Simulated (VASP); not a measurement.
# Si (a cell with a defect) in VASP: notebook, part 2 of 2

VASP 6.6.1. The steps go on from the part before.

### Step 4. Relaxation of the atoms, r2SCAN

POSCAR

```
Si
1.0
    0.0000000000      5.4300000000      5.4300000000
    5.4300000000      0.0000000000      5.4300000000
    5.4300000000      5.4300000000      0.0000000000
Si
17
Direct
    0.0000000000      0.0000000000      0.0000000000
    0.1250000000      0.1250000000      0.1250000000
    0.0000000000      0.0000000000      0.5000000000
    0.1250000000      0.1250000000      0.6250000000
    0.0000000000      0.5000000000      0.0000000000
    0.1250000000      0.6250000000      0.1250000000
    0.0000000000      0.5000000000      0.5000000000
    0.1250000000      0.6250000000      0.6250000000
    0.5000000000      0.0000000000      0.0000000000
    0.6250000000      0.1250000000      0.1250000000
    0.5000000000      0.0000000000      0.5000000000
    0.6250000000      0.1250000000      0.6250000000
    0.5000000000      0.5000000000      0.0000000000
    0.6250000000      0.6250000000      0.1250000000
    0.5000000000      0.5000000000      0.5000000000
    0.6250000000      0.6250000000      0.6250000000
    0.8804178000      0.3699446000      0.8794557000
```

INCAR.step1

```
SYSTEM = Si
  PREC = Accurate
  ENCUT = 520
  ISMEAR = -1
  SIGMA = 0.02
  LREAL = Auto
  LASPH = .True.
  NELM = 100
  GGA = PE
  ALGO = Normal
  EDIFF = 1E-4
  LWAVE = .True.
  LCHARG = .False.
  KPAR = 2
  NCORE = 2
```

INCAR.step2

```
SYSTEM = Si
  PREC = Accurate
  ENCUT = 520
  EDIFF = 1E-6
  ISMEAR = -1
  SIGMA = 0.02
  LREAL = Auto
  LASPH = .True.
  NELM = 100
  ALGO = Normal
  ISIF = 2
  LWAVE = .False.
  LCHARG = .False.
  METAGGA = R2SCAN
  LMIXTAU = .True.
  IBRION = 2
  NSW = 80
  EDIFFG = -0.03
  ISTART = 1
  KPAR = 2
  NCORE = 2
```

KPOINTS

```
regular mesh
0
Gamma
  2 2 2
  0 0 0
```

Potentials or basis: VASP PAW PBE potentials, release 64 (Si).

Launch:

```bash
> cat potpaw_PBE.64/Si/POTCAR > POTCAR
> cp INCAR.step1 INCAR
> mpirun -np 4 vasp_std > vasp.out
> cp INCAR.step2 INCAR
> mpirun -np 4 vasp_std > vasp.out
```

OUTCAR:

```text
SYSTEM = Si
   PREC = Accurate
   ENCUT = 520
   EDIFF = 1E-6
   ISMEAR = -1
   LREAL = Auto
   LASPH = .True.
   NELM = 100
   ISIF = 2
   METAGGA = R2SCAN
   IBRION = 2
   NSW = 80
   EDIFFG = -0.03
   ISTART = 1

 ion  position               nearest neighbor table
   1  0.000  0.000  0.000-  17 2.32   4 2.35   6 2.35  10 2.35   2 2.35
   2  0.125  0.125  0.125-   1 2.35   3 2.35   5 2.35   9 2.35  17 2.66
   3  0.000  0.000  0.500-   2 2.35   4 2.35   8 2.35  12 2.35
   4  0.125  0.125  0.625-   1 2.35   3 2.35   7 2.35  11 2.35  17 2.71
   5  0.000  0.500  0.000-  17 2.32   6 2.35   8 2.35  14 2.35   2 2.35
   6  0.125  0.625  0.125-   1 2.35   5 2.35   7 2.35  13 2.35
   7  0.000  0.500  0.500-   4 2.35   6 2.35   8 2.35  16 2.35  17 2.38
   8  0.125  0.625  0.625-   3 2.35   5 2.35   7 2.35  15 2.35  17 2.71
   9  0.500  0.000  0.000-   2 2.35  10 2.35  12 2.35  14 2.35
  10  0.625  0.125  0.125-   1 2.35   9 2.35  11 2.35  13 2.35  17 2.72
  11  0.500  0.000  0.500-   4 2.35  10 2.35  12 2.35  16 2.35
  12  0.625  0.125  0.625-   3 2.35   9 2.35  11 2.35  15 2.35
  13  0.500  0.500  0.000-   6 2.35  10 2.35  14 2.35  16 2.35  17 2.39
  14  0.625  0.625  0.125-   5 2.35   9 2.35  13 2.35  15 2.35  17 2.72
  15  0.500  0.500  0.500-   8 2.35  12 2.35  14 2.35  16 2.35
  16  0.625  0.625  0.625-   7 2.35  11 2.35  13 2.35  15 2.35  17 2.77
  17  0.880  0.370  0.879-   1 2.32   5 2.32   7 2.38  13 2.39   2 2.66   4 2.71   8 2.71  10 2.72
                            14 2.72  16 2.77

  LATTYP: Found a face centered cubic cell.
 ALAT       =    10.8600000000

  Lattice vectors:

 A1 = (   0.0000000000,   5.4300000000,   5.4300000000)
 A2 = (   5.4300000000,   0.0000000000,   5.4300000000)
 A3 = (   5.4300000000,   5.4300000000,   0.0000000000)

Analysis of symmetry for initial positions (statically):
=====================================================================
 Subroutine PRICEL returns:
 Original cell was already a primitive cell.

 Routine SETGRP: Setting up the symmetry group for a
 face centered cubic supercell.

 Subroutine GETGRP returns: Found  1 space group operations
 (whereof  1 operations were pure point group operations)
 out of a pool of 48 trial point group operations.

The static configuration has the point symmetry C_1 .
[... 137 lines left out ...]
   NELECT =      68.0000    total number of electrons
   NUPDOWN=      -1.0000    fix difference up-down
   EMIN   =  10.00;   EMAX   =-10.00  energy-range for DOS
   EFERMI =   0.00;   METHOD = LEGACY
   ISMEAR =    -1;   SIGMA  =   0.02  broadening in eV -4-tet -1-fermi 0-gaus
   EFERMI_NEDOS =   21; number of points for ismear=-14 and -15
   IALGO  =     38    algorithm
   IMIX   =      4    mixing-type and parameters
     AMIX     =   0.40;   BMIX     =  1.00
     AMIX_MAG =   1.60;   BMIX_MAG =  1.00
  volume/ion in A,a.u.               =      18.84       127.11
  Fermi-wavevector in a.u.,A,eV,Ry     =   0.976715  1.845724 12.979587  0.953973
  Thomas-Fermi vector in A             =   2.107356
   LORBIT       =      0    0 simple, 1 ext, 2 COOP (PROOUT), +10 PAW based schemes
   METAGGA = R2SCAN    functional components
   LHFCALC =     F    Hartree Fock is set to
   AEXX    =    0.0000 exact exchange contribution
   IVDW    =     0    specifies the selected vdW correction
   LEPSILON=     F    determine dielectric tensor
   LRPA    =     F    only Hartree local field effects (RPA)
 conjugate gradient relaxation of ions
 non-spin polarized calculation
  energy-cutoff  :      520.00
  volume of cell :      320.21
 maximum number of plane-waves:      8646
 NGX is ok and might be reduce to    60

--------------------------------------- Ionic step        1  -------------------------------------------

 number of electron      68.0000003 magnetization

 Free energy of the ion-electron system (eV)
  ---------------------------------------------------
  ext. energy  EPLUGINS =         0.00000000
  ---------------------------------------------------
  free energy    TOTEN  =      -144.39665431 eV

  energy without entropy =     -144.38705080  energy(sigma->0) =     -144.39185256

------------------------ aborting loop because EDIFF is reached ----------------------------------------

  FORCE on cell =-STRESS in cart. coord.  units (eV):
  Direction    XX          YY          ZZ          XY          YZ          ZX
  --------------------------------------------------------------------------------------
  -------------------------------------------------------------------------------------
  Total        8.7243027      8.7579940      8.7238679      0.0227597     -0.0411772      0.7012830
  in kB       43.6527719     43.8213490     43.6505962      0.1138802     -0.2060334      3.5089277
  external PRESSURE =      43.7082390 kB  Pullay stress =       0.0000000 kB
[... 293 lines left out ...]
--------------------------------------- Ionic step        7  -------------------------------------------

 number of electron      68.0000001 magnetization

 Free energy of the ion-electron system (eV)
  ---------------------------------------------------
  ext. energy  EPLUGINS =         0.00000000
  ---------------------------------------------------
  free energy    TOTEN  =      -144.51518524 eV

  energy without entropy =     -144.50559969  energy(sigma->0) =     -144.51039247

 E-fermi :   6.9702     XC(G=0): -10.1390

 val. band max:        6.7584558176   @ k =   0.0000   0.0000   0.0000
 cond. band min:       6.9839279571   @ k =   0.0000   0.5000   0.5000
 fundamental gap:      0.2254721394
 Fermi energy:         6.9701750203

 k-point     1 :       0.0000    0.0000    0.0000
  band No.  band energies     occupation
      1      -7.0469      2.00000
      2      -4.3536      2.00000
      3      -4.2052      2.00000
      4      -4.2027      2.00000
      5      -4.2014      2.00000
      6      -3.3000      2.00000
[... 401 lines left out ...]
  FREE ENERGIE OF THE ION-ELECTRON SYSTEM (eV)
  ---------------------------------------------------
  free  energy   TOTEN  =      -144.5151852407 eV

  energy  without entropy=     -144.5055996905  energy(sigma->0) =     -144.51039247

 reached required accuracy - stopping structural energy minimisation
```

It took 17 min on 4 MPI ranks of Oxide Virtual Turin-like, shared host; peak memory 0.35 GiB.

What came out:

* Free energy: -144.5152 eV
* Energy gained by relaxing: 7.0 meV/atom
* Ionic steps: 7
* Pressure after relaxing: 3.9 GPa
* Largest force after relaxing: 0.025 eV/Å
* Band gap on the k mesh: zero (bands 34 and 35 overlap by 0.24 eV)

Forces in eV/Å, atoms in the order of the input:
```
Si   0.001  0.009  0.003
Si   0.000 -0.010  0.000
Si  -0.006  0.001  0.006
Si   0.008  0.006 -0.010
Si  -0.003  0.009 -0.001
Si   0.001 -0.006 -0.001
Si  -0.014 -0.004  0.014
Si   0.010  0.006 -0.009
Si   0.005  0.000 -0.005
Si  -0.011  0.007  0.008
Si   0.004 -0.001  0.003
Si   0.000 -0.003  0.000
Si   0.013 -0.003 -0.013
Si  -0.008  0.007  0.011
Si  -0.003 -0.001 -0.004
Si  -0.001  0.007  0.001
Si   0.002 -0.025 -0.001
```

Step by step:
```tsv
step	energy change (eV)	largest force (eV/Å)	pressure (GPa)
1	0.0000	1.0188	4.37
2	-0.1145	0.1393	3.92
3	-0.1147	0.1417	3.90
4	-0.1177	0.0741	3.91
5	-0.1179	0.0811	3.91
6	-0.1185	0.0367	3.92
7	-0.1185	0.0251	3.92
```

Final structure:
```xyz
17
Lattice="0.0000 5.4300 5.4300 5.4300 0.0000 5.4300 5.4300 5.4300 0.0000" Properties=species:S:1:pos:R:3 pbc="T T T"
Si    5.4047    0.0246    5.4046
Si    1.3575    1.3904    1.3575
Si    2.7207    8.1402    5.4243
Si    4.0406    4.0735    1.3569
Si    2.7402    0.0244    2.7401
Si    4.0717    1.3702    4.0730
Si    5.4133    2.6980    2.7317
Si    6.7881    4.0735    4.1044
Si    5.4243    8.1404    2.7207
Si    1.3568    4.0735    4.0407
Si    2.7192    5.4353    2.7193
Si    4.0725    6.7870    4.0725
Si    2.7309    2.6988    5.4141
Si    4.1043    4.0735    6.7881
Si    5.4257    5.4353    5.4258
Si    6.7874    6.7569    6.7876
Si    6.7863    9.5207    6.7882
```

Caveat: the k points lie up to 0.50 Å⁻¹ apart; the PAW data sets were made with another functional, which shifts forces and pressure a little.

### Step 5. Overview

| task | cell | gap on the mesh (eV) | pressure (GPa) | largest force (eV/Å) |
| --- | --- | --- | --- | --- |
| single point | as given, atomic positions A | none | 3.9 | 0.03 |
| relaxation of the atoms | atoms relaxed, atomic positions B | none | 3.9 | 0.02 |
| relaxation of the atoms | atoms relaxed, atomic positions C | none | 3.9 | 0.03 |

Alike in all rows: level r2SCAN; potentials or basis VASP PAW PBE potentials, release 64 (Si); no spin polarisation; k mesh 2 × 2 × 2; cutoff (eV) 520; smearing fermi-dirac 0.02 eV.

Caveats: all runs use coarse meshes; the PAW data sets were made with another functional, which shifts forces and pressure a little.

Absolute energies hang on the potentials; compare differences alone.

The gap in the log of VASP goes by the Fermi energy; the results here count the filled bands.